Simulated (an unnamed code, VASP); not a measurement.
**BP: VASP beside the unnamed code**

```xyz
2
Lattice="-0.0113 2.2544 2.2544 2.2544 -0.0113 2.2544 2.2544 2.2544 -0.0113" Properties=species:S:1:pos:R:3 pbc="T T T"
B     0.0010    0.0010    0.0010
P     3.3721    3.3721    3.3721
```

Change from the starting cell: equal xy, yz and zx engineering shears of -0.5 %, PAW files.

Alike in both runs: functional PBEsol; k mesh 8 × 8 × 8; no spin polarisation.

The unnamed code relaxed the structure, and its values are those at the end. VASP's run is a single point on that final structure, the one shown.

|  | VASP | unnamed code |
| --- | --- | --- |
| version | VASP 6.6.1 | unnamed code |
| potentials or method | VASP PAW PBE potentials, release 64 (B, P) | PAW with the unnamed code's default frozen-core files, scalar-relativistic |
| plane-wave cutoff (eV) | 500 | 420 |
| occupations | gaussian, width 0.01 eV | fixed |
| valence electrons in the cell | 8 | 8 |

The unnamed code gave:

* gap on the k mesh at the Fermi level (eV): 1.11
* pressure (GPa): 0.0

Q: Which values does VASP return?

A: gap on the k mesh at the Fermi level (eV): 1.10; pressure (GPa): 0.1.

VASP's potentials were made for PBE, not for PBEsol.

How long it took:

|  | VASP | unnamed code |
| --- | --- | --- |
| wall time | not given | 3.5 s |
| run on | 1 core | 1 thread |
| processor | Intel Xeon Platinum 8259CL (Skylake/Cascade Lake) | Intel Xeon Platinum 8488C (Sapphire Rapids) |
| launch command | `mpirun -np 1 vasp_std > vasp.out` | `dft run input.yaml --threads 1 --pin off --max-ram 3072MiB --backend cpu --events-out ev --progress --plain --runs-dir out` |

Each time is that of a single run on a host shared with other jobs, which can slow it. The unnamed code's time covers its whole relaxation, of 3 steps. The unnamed code was a development build. These times show the scale of the cost.
